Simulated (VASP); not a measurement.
# Ta2Si (P1) in VASP: single point with PBEsol

Aim: the single point of Ta2Si with PBEsol.

Everything below comes from runs of VASP 6.6.1. Logs are shortened: lines on timing, memory, paths and dates and some standing lists are left out, and cuts for length are marked.

### 1 The cell of the first run

The typed cell holds 24 atoms: a = 10.087 Å, b = 10.087 Å, c = 5.044 Å, α = 104.50°, β = 104.50°, γ = 119.95°.

### 2 Single point, PBEsol (atoms moved at random)

INCAR

```
SYSTEM = Ta2Si
ALGO     = Normal         ! electronic algorithm
EDIFF    = 1E-6           ! SCF threshold, eV
ENCUT    = 390            ! plane-wave cutoff, eV
GGA      = PS             ! functional
GGA_COMPAT= .FALSE.      
ISIF     = 2              ! what is computed and relaxed
ISMEAR   = 1              ! smearing method
ISYM     = 0            
LASPH    = .TRUE.         ! aspherical terms in the spheres
LCHARG   = .FALSE.        ! write CHGCAR
LREAL    = .FALSE.        ! projectors in reciprocal space
LWAVE    = .FALSE.        ! write WAVECAR
NELM     = 120            ! most SCF steps
NSIM     = 4            
PREC     = Accurate       ! precision mode
SIGMA    = 0.1            ! smearing width, eV
```

KPOINTS

```
k-points
0
Gamma
  1 1 1
```

POSCAR

```
Ta2Si
1.0
   -6.1755258886      6.1755258886      5.0472824386
    6.1755258886     -6.1755258886      5.0472824386
    3.0877629443      3.0877629443     -2.5236412193
Ta Si
16 8
Direct
    0.0831660000      0.3302050000      0.8220280000
    0.0849410000      0.8382000000      0.8318970000
    0.5846320000      0.3309630000      0.8306880000
    0.5839300000      0.8309490000      0.8215360000
    0.1703490000      0.0839090000      0.4917550000
    0.1695220000      0.5817190000      0.4986020000
    0.6718710000      0.0827660000      0.4946880000
    0.6630530000      0.5817120000      0.4997950000
    0.4177110000      0.1597510000      0.1588270000
    0.4235990000      0.6721380000      0.1809500000
    0.9192650000      0.1726450000      0.1644870000
    0.9164920000      0.6729830000      0.1658330000
    0.3296460000      0.4181850000      0.4869700000
    0.3290010000      0.9202370000      0.4949920000
    0.8256190000      0.4115870000      0.5008410000
    0.8306250000      0.9184140000      0.5077630000
    0.3667970000      0.3695890000      0.0021420000
    0.3762400000      0.8720810000     -0.0013660000
    0.8754950000      0.3763260000     -0.0002950000
    0.8701900000      0.8719930000      0.0009480000
    0.1226690000      0.1254250000      0.0021180000
    0.1225020000      0.6228800000      0.0004900000
    0.6268620000      0.1287060000      0.0050820000
    0.6273790000      0.6327940000      0.0087750000
```

Potentials or basis: VASP PAW PBE potentials, release 64 (Ta_pv, Si).

Started as:

```
$ cat potpaw_PBE.64/Ta_pv/POTCAR potpaw_PBE.64/Si/POTCAR > POTCAR
$ mpirun -np 8 vasp_std > vasp.out
```

OUTCAR:

```text
SYSTEM = Ta2Si
   EDIFF = 1E-6
   ENCUT = 390
   GGA = PS
   ISIF = 2
   ISMEAR = 1
   ISYM = 0
   LASPH = .TRUE.
   LREAL = .FALSE.
   NELM = 120
   PREC = Accurate

 ion  position               nearest neighbor table
   1  0.083  0.330  0.822-  17 2.56  21 2.61  22 2.65  19 2.67  11 2.87  11 2.90  10 2.98   7 3.21
                            13 3.22  16 3.22   6 3.23  13 3.24   5 3.25  15 3.28   6 3.29
   2  0.085  0.838  0.832-  21 2.60  20 2.66  18 2.66  22 2.68   9 2.86  12 2.91  12 2.92   5 3.20
                            14 3.22  14 3.22  16 3.25   5 3.25   8 3.30   6 3.32  15 3.34
   3  0.585  0.331  0.831-  23 2.59  19 2.60  17 2.71  24 2.72   9 2.91   9 2.93  12 2.95  15 3.17
                            14 3.21   5 3.24  15 3.24   8 3.25   7 3.28   8 3.29  13 3.34
   4  0.584  0.831  0.822-  20 2.58  24 2.59  18 2.64  23 2.68  10 2.80  11 2.96  10 2.97  16 3.15
                             8 3.19  13 3.23   6 3.24   7 3.25   7 3.27  16 3.30  14 3.33
   5  0.170  0.084  0.492-  21 2.57  17 2.62  20 2.65  21 2.70  14 2.82  13 2.93  16 3.01   2 3.20
                            12 3.21   9 3.24   3 3.24   1 3.25   2 3.25   9 3.28  11 3.29
   6  0.170  0.582  0.499-  22 2.61  18 2.62  19 2.63  22 2.66  13 2.83  14 2.97  15 3.01  11 3.20
                            10 3.23   1 3.23   4 3.24   1 3.29  10 3.30   2 3.32  12 3.34
   7  0.672  0.083  0.495-  23 2.60  18 2.63  19 2.65  23 2.69  16 2.82  15 2.86  14 3.00  10 3.21
                             1 3.21  11 3.23  11 3.23   9 3.24   4 3.25   4 3.27   3 3.28
   8  0.663  0.582  0.500-  20 2.62  24 2.63  24 2.64  17 2.64  13 2.89  15 2.91  16 2.93   4 3.19
                            10 3.20  12 3.24   3 3.25  12 3.29   3 3.29   2 3.30   9 3.30
   9  0.418  0.160  0.159-  23 2.55  18 2.59  17 2.66  21 2.69   2 2.86   3 2.91   3 2.93  14 3.18
[... 17 lines left out ...]
  18  0.376  0.872  0.999-  22 2.54  23 2.54   9 2.59  10 2.61   6 2.62   7 2.63  14 2.64   4 2.64
                             2 2.66  14 2.68
  19  0.875  0.376  1.000-  22 2.49  23 2.52  11 2.59  15 2.59   3 2.60   6 2.63   7 2.65   1 2.67
                            15 2.67  12 2.68
  20  0.870  0.872  0.001-  24 2.45  21 2.55  12 2.55   4 2.58  16 2.62   8 2.62   5 2.65  16 2.65
                             2 2.66  11 2.68
  21  0.123  0.125  0.002-  17 2.46  20 2.55   5 2.57  11 2.59  13 2.59   2 2.60  16 2.61   1 2.61
                             9 2.69   5 2.70
  22  0.123  0.623  0.000-  19 2.49  18 2.54   6 2.61  14 2.64  12 2.64   1 2.65  15 2.65   6 2.66
                             2 2.68  10 2.68
  23  0.627  0.129  0.005-  19 2.52  18 2.54   9 2.55  15 2.57   3 2.59   7 2.60  11 2.62   4 2.68
                            14 2.68   7 2.69
  24  0.627  0.633  0.009-  20 2.45  10 2.58   4 2.59  16 2.59  12 2.61  17 2.63   8 2.63   8 2.64
                            13 2.71   3 2.72

IMPORTANT INFORMATION: All symmetrisations will be switched off!
NOSYMM: (Re-)initialisation of all symmetry stuff for point group C_1.

----------------------------------------------------------------------------------------

                                     Primitive cell

  volume of cell :     384.9776

  direct lattice vectors                    reciprocal lattice vectors
    -6.175525889  6.175525889  5.047282439     0.000000000  0.080964765  0.099063210
     6.175525889 -6.175525889  5.047282439     0.080964765  0.000000000  0.099063210
     3.087762944  3.087762944 -2.523641219     0.161929529  0.161929529  0.000000000

  length of vectors
[... 129 lines left out ...]
   GGA     = PS    functional components
   LHFCALC =     F    Hartree Fock is set to
   AEXX    =    0.0000 exact exchange contribution
   IVDW    =     0    specifies the selected vdW correction
   LEPSILON=     F    determine dielectric tensor
   LRPA    =     F    only Hartree local field effects (RPA)

   CSHIFT  =0.1000    complex shift for real part using Kramers Kronig

   OMEGAMAX=  -1.0    maximum frequency
 non-spin polarized calculation
 Methfessel and Paxton  Order N= 1 SIGMA  =   0.10
  energy-cutoff  :      390.00
  volume of cell :      384.98
 maximum number of plane-waves:      6755
 NGX is ok and might be reduce to    70
   NGX = 33   NGY = 33   NGZ = 17

 number of electron     207.9999998 magnetization

 Free energy of the ion-electron system (eV)
  ---------------------------------------------------
  ext. energy  EPLUGINS =         0.00000000
  ---------------------------------------------------
  free energy    TOTEN  =      -258.00983392 eV

  energy without entropy =     -258.00803157  energy(sigma->0) =     -258.00923314

 E-fermi :   7.6001     XC(G=0): -12.5298

 val. band max:        7.5590410235   @ k =   0.0000   0.0000   0.0000
 cond. band min:       7.6524337029   @ k =   0.0000   0.0000   0.0000
 fundamental gap:      0.0933926794
 Fermi energy:         7.6001360842

 k-point     1 :       0.0000    0.0000    0.0000
  band No.  band energies     occupation
      1     -27.2517      2.00000
      2     -27.2448      2.00000
      3     -27.2316      2.00000
      4     -27.2244      2.00000
      5     -27.2028      2.00000
      6     -27.1907      2.00000
[... 108 lines left out ...]
    115       8.8481     -0.00000
    116       8.9596     -0.00000
 [bands above 116 left out]

------------------------ aborting loop because EDIFF is reached ----------------------------------------

  FORCE on cell =-STRESS in cart. coord.  units (eV):
  Direction    XX          YY          ZZ          XY          YZ          ZX
  --------------------------------------------------------------------------------------
  -------------------------------------------------------------------------------------
  Total       -8.2393129     -5.4147241      8.1721752     11.2221014     -1.0367363      0.4253072
  in kB      -34.2898892    -22.5346811     34.0104796     46.7034832     -4.3146285      1.7700188
  external PRESSURE =      -7.6046969 kB  Pullay stress =       0.0000000 kB

 VOLUME and BASIS-vectors are now :
 -----------------------------------------------------------------------------
  energy-cutoff  :      390.00
  volume of cell :      384.98
      direct lattice vectors                 reciprocal lattice vectors
    -6.175525889  6.175525889  5.047282439     0.000000000  0.080964765  0.099063210
     6.175525889 -6.175525889  5.047282439     0.080964765  0.000000000  0.099063210
     3.087762944  3.087762944 -2.523641219     0.161929529  0.161929529  0.000000000

 POSITION                                       TOTAL-FORCE (eV/Angst)
 -----------------------------------------------------------------------------------
      4.06382      1.01263      0.01190         0.093087     -0.331519      1.673883
      7.22047     -2.08307      2.55994        -0.623135     -0.197032      1.106306
      0.99843      4.13151      2.52491         0.480831     -0.960882      1.678616
      4.06218      1.01124      5.06803         0.673725     -0.299001      1.696017
      0.98461      2.05224      0.04230         0.609547     -0.122435     -0.643179
      4.08510     -1.00597      2.53343         0.379294     -0.229368     -0.110627
[... 16 lines left out ...]
     -3.06068      3.09207      3.80074        -0.564649     -0.728641     -0.128844
      0.06054     -0.00635      6.33830        -0.469268     -0.533550     -0.814973
 -----------------------------------------------------------------------------------
    total drift:                               -0.000414      0.000364      0.000202

  FREE ENERGIE OF THE ION-ELECTRON SYSTEM (eV)
  ---------------------------------------------------
  free  energy   TOTEN  =      -258.0098339200 eV

  energy  without entropy=     -258.0080315689  energy(sigma->0) =     -258.00923314
```

stdout:

```text
POSCAR found type information on POSCAR TaSi
 POSCAR found :  2 types and      24 ions
 scaLAPACK will be used
 -----------------------------------------------------------------------------
|                                                                             |
|           W    W    AA    RRRRR   N    N  II  N    N   GGGG   !!!           |
[... 32 lines left out ...]
|                                                                             |
 -----------------------------------------------------------------------------

 LDA part: xc-table for (Slater+PW92), standard interpolation
 POSCAR, INCAR and KPOINTS ok, starting setup
 FFT: planning ... GRIDC
 FFT: planning ... GRID_SOFT
 FFT: planning ... GRID
 WAVECAR not read
 entering main loop
```

Run time: 27 s. Hardware: 8 MPI ranks of AMD EPYC 7R43 (Zen 3), shared host; peak memory 0.13 GiB.

What came out:

```
Free energy   : -258.0098 eV
Pressure      : -0.8 GPa
Largest force : 2.653 eV/Å
```

Forces on the atoms (eV/Å):
```
Ta   0.093 -0.332  1.674
Ta  -0.623 -0.197  1.106
Ta   0.481 -0.961  1.679
Ta   0.674 -0.299  1.696
Ta   0.610 -0.122 -0.643
Ta   0.379 -0.229 -0.111
Ta   0.344  0.050 -0.655
Ta  -0.333  0.189  0.259
Ta   1.343 -0.118 -1.533
Ta  -0.103 -0.855 -2.467
Ta   0.256  0.535 -2.586
Ta  -0.314  0.712 -2.336
Ta   1.087  1.269 -0.280
Ta  -0.173  1.104  0.028
Ta   0.049 -0.014  1.343
Ta  -0.225  0.052  0.721
Si  -1.619  0.510  1.316
Si  -0.710  0.327  0.039
Si  -0.185  0.642  0.216
Si  -0.413  0.608  0.881
Si  -0.095 -0.732  0.220
Si   0.511 -0.876  0.377
Si  -0.565 -0.729 -0.129
Si  -0.469 -0.534 -0.815
```

Stress tensor (GPa, compression positive):
```
-3.43  4.67  0.18
 4.67 -2.25 -0.43
 0.18 -0.43  3.40
```

Levels at points of the mesh, in eV from the Fermi level:
| k point | band 102 | band 103 | band 104 | band 105 | band 106 | band 107 |
| --- | --- | --- | --- | --- | --- | --- |
| (0.00, 0.00, 0.00) | -0.14 | -0.12 | -0.04 | 0.05 | 0.34 | 0.36 |

Caveat: the k points lie up to 1.30 Å⁻¹ apart; the cell differs from its parent crystal (atoms moved at random); the PAW data sets were made with another functional, which shifts forces and pressure a little; spin-orbit coupling is left out, which moves the levels of the heavy elements.
